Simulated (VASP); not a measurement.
# GaSb (R3m) in VASP: single point with r2SCAN

Aim: the single point of GaSb with r2SCAN.

Everything below comes from runs of VASP 6.6.1. Logs are shortened: lines on timing, memory, paths and dates and some standing lists are left out, and cuts for length are marked.

**1. The cell of the first run**

The structure is trigonal, space group R3m (No. 160). The conventional cell has a = 4.162 Å, b = 4.162 Å, c = 10.819 Å, α = 90.00°, β = 90.00°, γ = 120.00°. Within 3.4 Å of Ga (site symmetry 3m) lie 4 Sb at 2.59 to 2.64 Å. Sb (site symmetry 3m) has 4 Ga at 2.59 to 2.64 Å within 3.4 Å.

**2. Single point, r2SCAN, non-collinear spin, zero start, spin-orbit coupling (epitaxial 111 strain -4.0%)**

Contents of POSCAR:

```
GaSb
1.0
    0.1199694263      3.0632130724      3.0632130724
    3.0632130724      0.1199694263      3.0632130724
    3.0632130724      3.0632130724      0.1199694263
Ga Sb
1 1
Direct
    0.0028378927      0.0028378927      0.0028378927
    0.2471621073      0.2471621073      0.2471621073
```

Contents of INCAR.step1:

```
SYSTEM = GaSb
  ALGO = Normal
  EDIFF = 1E-4
  ENCUT = 520
  GGA = PE
  GGA_COMPAT = .FALSE.
  ISMEAR = -1
  LASPH = .TRUE.
  LCHARG = .FALSE.
  LNONCOLLINEAR = .TRUE.
  LREAL = .FALSE.
  LSORBIT = .TRUE.
  LWAVE = .TRUE.
  MAGMOM = 0 0 0 0 0 0
  NBANDS = 30
  NELM = 150
  PREC = Accurate
  SIGMA = 0.02
```

Contents of INCAR.step2:

```
SYSTEM = GaSb
  ALGO = Normal
  EDIFF = 1E-7
  ENCUT = 520
  GGA_COMPAT = .FALSE.
  ISIF = 2
  ISMEAR = -1
  ISTART = 1
  LASPH = .TRUE.
  LCHARG = .FALSE.
  LMIXTAU = .TRUE.
  LNONCOLLINEAR = .TRUE.
  LORBIT = 11
  LORBMOM = .TRUE.
  LREAL = .FALSE.
  LSORBIT = .TRUE.
  LWAVE = .FALSE.
  MAGMOM = 0 0 0 0 0 0
  METAGGA = R2SCAN
  NBANDS = 30
  NELM = 150
  PREC = Accurate
  SIGMA = 0.02
```

Contents of KPOINTS:

```
k-points
0
G
  8 8 8
  0 0 0
```

Potentials or basis: VASP PAW PBE potentials, release 64 (Ga_d, Sb).

Run with:

```bash
$ cat potpaw_PBE.64/Ga_d/POTCAR potpaw_PBE.64/Sb/POTCAR > POTCAR
$ cp INCAR.step1 INCAR
$ mpirun -np 1 vasp_ncl > vasp.out
$ cp INCAR.step2 INCAR
$ mpirun -np 1 vasp_ncl > vasp.out
```

OUTCAR:

```text
SYSTEM = GaSb
   EDIFF = 1E-7
   ENCUT = 520
   ISIF = 2
   ISMEAR = -1
   ISTART = 1
   LASPH = .TRUE.
   LNONCOLLINEAR = .TRUE.
   LORBIT = 11
   LREAL = .FALSE.
   LSORBIT = .TRUE.
   METAGGA = R2SCAN
   NELM = 150
   PREC = Accurate

 ion  position               nearest neighbor table
   1  0.003  0.003  0.003-   2 2.59   2 2.59   2 2.59   2 2.64
   2  0.247  0.247  0.247-   1 2.59   1 2.59   1 2.59   1 2.64

  LATTYP: Found a trigonal (rhomboedric) cell.
 ALAT       =     4.3336983417
 COS(alpha) =     0.5387513856

  Lattice vectors:

 A1 = (   0.1199694263,   3.0632130724,   3.0632130724)
 A2 = (   3.0632130724,   0.1199694263,   3.0632130724)
 A3 = (   3.0632130724,   3.0632130724,   0.1199694263)

Analysis of symmetry for initial positions (statically):
=====================================================================
 Subroutine PRICEL returns:
 Original cell was already a primitive cell.

 Routine SETGRP: Setting up the symmetry group for a
 trigonal (rhombohedral) supercell.

 Subroutine GETGRP returns: Found  6 space group operations
 (whereof  6 operations were pure point group operations)
 out of a pool of 12 trial point group operations.

The static configuration has the point symmetry C_3v.

Analysis of symmetry for dynamics (positions and initial velocities):
=====================================================================
 Subroutine PRICEL returns:
 Original cell was already a primitive cell.

 Routine SETGRP: Setting up the symmetry group for a
 trigonal (rhombohedral) supercell.

 Subroutine GETGRP returns: Found  6 space group operations
 (whereof  6 operations were pure point group operations)
 out of a pool of 12 trial point group operations.

The dynamic configuration has the point symmetry C_3v.

Analysis of structural, dynamic, and magnetic symmetry:
=====================================================================
 Subroutine PRICEL returns:
 Original cell was already a primitive cell.

 Routine SETGRP: Setting up the symmetry group for a
 trigonal (rhombohedral) supercell.

 Subroutine GETGRP returns: Found  6 space group operations
 (whereof  6 operations were pure point group operations)
 out of a pool of 12 trial point group operations.

The overall configuration has the point symmetry C_3v.

 Subroutine INISYM returns: Found  6 space group operations
 (whereof  6 operations are pure point group operations),
 and found     1 'primitive' translations

----------------------------------------------------------------------------------------

                                     Primitive cell

  volume of cell :      54.1105

  direct lattice vectors                    reciprocal lattice vectors
     0.119969426  3.063213072  3.063213072    -0.173143359  0.166617843  0.166617843
     3.063213072  0.119969426  3.063213072     0.166617843 -0.173143359  0.166617843
     3.063213072  3.063213072  0.119969426     0.166617843  0.166617843 -0.173143359

  length of vectors
     4.333698342  4.333698342  4.333698342     0.292406625  0.292406625  0.292406625

  position of ions in fractional coordinates (direct lattice)
     0.002837893  0.002837893  0.002837893
     0.247162107  0.247162107  0.247162107

  ion indices of the primitive-cell ions
   primitive index   ion index
                 1           1
                 2           2

----------------------------------------------------------------------------------------

 KPOINTS: k-points

Automatic generation of k-mesh.
 Grid dimensions read from file:
 generate k-points for:    8    8    8

 Generating k-lattice:

  Cartesian coordinates                     Fractional coordinates (reciprocal lattice)
    -0.021642920  0.020827230  0.020827230     0.125000000 -0.000000000 -0.000000000
[... 98 lines left out ...]

 number of electron      18.0000000 magnetization       0.0000000     -0.0000000      0.0000000

 Free energy of the ion-electron system (eV)
  ---------------------------------------------------
  ext. energy  EPLUGINS =         0.00000000
  ---------------------------------------------------
  free energy    TOTEN  =       -37.58110708 eV

  energy without entropy =      -37.58108300  energy(sigma->0) =      -37.58109504

 E-fermi :   5.7931     XC(G=0):  -9.9870

 val. band max:        5.7239139692   @ k =   0.0000   0.0000   0.0000
 cond. band min:       5.8847125057   @ k =   0.5000   0.0000  -0.0000
 fundamental gap:      0.1607985365
 Fermi energy:         5.7930654965

 k-point     1 :       0.0000    0.0000    0.0000
  band No.  band energies     occupation
      1     -10.5836      1.00000
      2     -10.5836      1.00000
      3     -10.5804      1.00000
      4     -10.5804      1.00000
      5     -10.1496      1.00000
      6     -10.1496      1.00000
[... 781 lines left out ...]
     29      15.9128      0.00000
     30      15.9993      0.00000

 [... further k-points ...]

------------------------ aborting loop because EDIFF is reached ----------------------------------------

  FORCE on cell =-STRESS in cart. coord.  units (eV):
  Direction    XX          YY          ZZ          XY          YZ          ZX
  --------------------------------------------------------------------------------------
  -------------------------------------------------------------------------------------
  Total        1.3812388      1.3812388      1.3812388     -0.6621938     -0.6621938     -0.6621938
  in kB       40.8975638     40.8975638     40.8975638    -19.6071190    -19.6071190    -19.6071190
  external PRESSURE =      40.8975638 kB  Pullay stress =       0.0000000 kB

 VOLUME and BASIS-vectors are now :
 -----------------------------------------------------------------------------
  energy-cutoff  :      520.00
  volume of cell :       54.11
      direct lattice vectors                 reciprocal lattice vectors
     0.119969426  3.063213072  3.063213072    -0.173143359  0.166617843  0.166617843
     3.063213072  0.119969426  3.063213072     0.166617843 -0.173143359  0.166617843
     3.063213072  3.063213072  0.119969426     0.166617843  0.166617843 -0.173143359

 POSITION                                       TOTAL-FORCE (eV/Angst)
 -----------------------------------------------------------------------------------
      0.01773      0.01773      0.01773         0.008337      0.008337      0.008337
      1.54387      1.54387      1.54387        -0.008337     -0.008337     -0.008337
 -----------------------------------------------------------------------------------
    total drift:                                0.000170      0.000170      0.000170

  FREE ENERGIE OF THE ION-ELECTRON SYSTEM (eV)
  ---------------------------------------------------
  free  energy   TOTEN  =       -37.5811070850 eV

  energy  without entropy=      -37.5810830014  energy(sigma->0) =      -37.58109504

 orbital moment (x)

 # of ion     p       d       tot
 ----------------------------------------
  1        -0.000  -0.000  -0.000
  2        -0.000  -0.000  -0.000
 ----------------------------------------
           -0.000  -0.000  -0.000

 orbital moment (y)

 # of ion     p       d       tot
 ----------------------------------------
  1         0.000   0.000   0.000
  2         0.000   0.000   0.000
 ----------------------------------------
            0.000   0.000   0.000

 orbital moment (z)

 # of ion     p       d       tot
 ----------------------------------------
  1        -0.000  -0.000  -0.000
  2         0.000   0.000   0.000
 ----------------------------------------
           -0.000  -0.000  -0.000

 Spin-Orbit-Coupling matrix elements

 Ion:    1  E_soc:     -0.0123451
 l=   1
     0.0000000    -0.0012631    -0.0012631
    -0.0012631     0.0000000    -0.0012631
    -0.0012631    -0.0012631     0.0000000
 l=   2
     0.0000000    -0.0001512     0.0000000    -0.0001512    -0.0006432
    -0.0001512     0.0000000    -0.0004824    -0.0001512    -0.0001608
     0.0000000    -0.0004824     0.0000000    -0.0004824     0.0000000
    -0.0001512    -0.0001512    -0.0004824     0.0000000    -0.0001608
    -0.0006432    -0.0001608     0.0000000    -0.0001608     0.0000000
 l=   3
     0.0000000     0.0000000     0.0000000     0.0000000     0.0000000     0.0000000     0.0000000
     0.0000000     0.0000000     0.0000000     0.0000000     0.0000000     0.0000000     0.0000000
     0.0000000     0.0000000     0.0000000     0.0000000     0.0000000     0.0000000     0.0000000
     0.0000000     0.0000000     0.0000000     0.0000000     0.0000000     0.0000000     0.0000000
     0.0000000     0.0000000     0.0000000     0.0000000     0.0000000     0.0000000     0.0000000
     0.0000000     0.0000000     0.0000000     0.0000000     0.0000000     0.0000000     0.0000000
     0.0000000     0.0000000     0.0000000     0.0000000     0.0000000     0.0000000     0.0000000

 Ion:    2  E_soc:     -0.1140874
 l=   1
     0.0000000    -0.0188525    -0.0188525
    -0.0188525     0.0000000    -0.0188525
    -0.0188525    -0.0188525     0.0000000
 l=   2
     0.0000000    -0.0000633     0.0000000    -0.0000633    -0.0000987
    -0.0000633     0.0000000    -0.0000741    -0.0000633    -0.0000247
     0.0000000    -0.0000741     0.0000000    -0.0000741     0.0000000
    -0.0000633    -0.0000633    -0.0000741     0.0000000    -0.0000247
    -0.0000987    -0.0000247     0.0000000    -0.0000247     0.0000000
 l=   3
     0.0000000     0.0000000     0.0000000     0.0000000     0.0000000     0.0000000     0.0000000
     0.0000000     0.0000000     0.0000000     0.0000000     0.0000000     0.0000000     0.0000000
     0.0000000     0.0000000     0.0000000     0.0000000     0.0000000     0.0000000     0.0000000
     0.0000000     0.0000000     0.0000000     0.0000000     0.0000000     0.0000000     0.0000000
     0.0000000     0.0000000     0.0000000     0.0000000     0.0000000     0.0000000     0.0000000
     0.0000000     0.0000000     0.0000000     0.0000000     0.0000000     0.0000000     0.0000000
     0.0000000     0.0000000     0.0000000     0.0000000     0.0000000     0.0000000     0.0000000

 total charge

# of ion       s       p       d       tot
------------------------------------------
    1        0.876   0.822   9.972  11.669
    2        1.100   1.398   0.033   2.532
--------------------------------------------------
tot          1.976   2.220  10.004  14.201

 magnetization (x)

# of ion       s       p       d       tot
------------------------------------------
    1        0.000  -0.000   0.000   0.000
    2        0.000   0.000  -0.000   0.000
--------------------------------------------------
tot          0.000  -0.000  -0.000   0.000

 magnetization (y)

# of ion       s       p       d       tot
------------------------------------------
    1        0.000   0.000   0.000   0.000
    2        0.000   0.000   0.000   0.000
--------------------------------------------------
tot          0.000   0.000   0.000   0.000

 magnetization (z)

# of ion       s       p       d       tot
------------------------------------------
    1        0.000   0.000   0.000   0.000
    2        0.000   0.000  -0.000  -0.000
--------------------------------------------------
tot          0.000   0.000  -0.000   0.000
```

It took 82 min on 1 thread of AMD EPYC 7R13, shared host; peak memory 0.53 GiB.

What came out:

```
Free energy                                           : -37.5811 eV
Pressure                                              : 4.1 GPa
Largest force                                         : 0.014 eV/Å
Net moment                                            : 0.00 μB per cell
Valence electrons inside the program's atomic spheres : Ga 11.67; Sb 2.53
```

Forces in eV/Å, atoms in the order of the input:
```
Ga   0.008  0.008  0.008
Sb  -0.008 -0.008 -0.008
```

Moments on the atoms (μB; x, y, z):
```
Ga  0.00 0.00 0.00
Sb  0.00 0.00 0.00
```

Caveat: the cell differs from its parent crystal (epitaxial 111 strain -4.0%); the cell stands under pressure; the PAW data sets were made with another functional, which shifts forces and pressure a little.
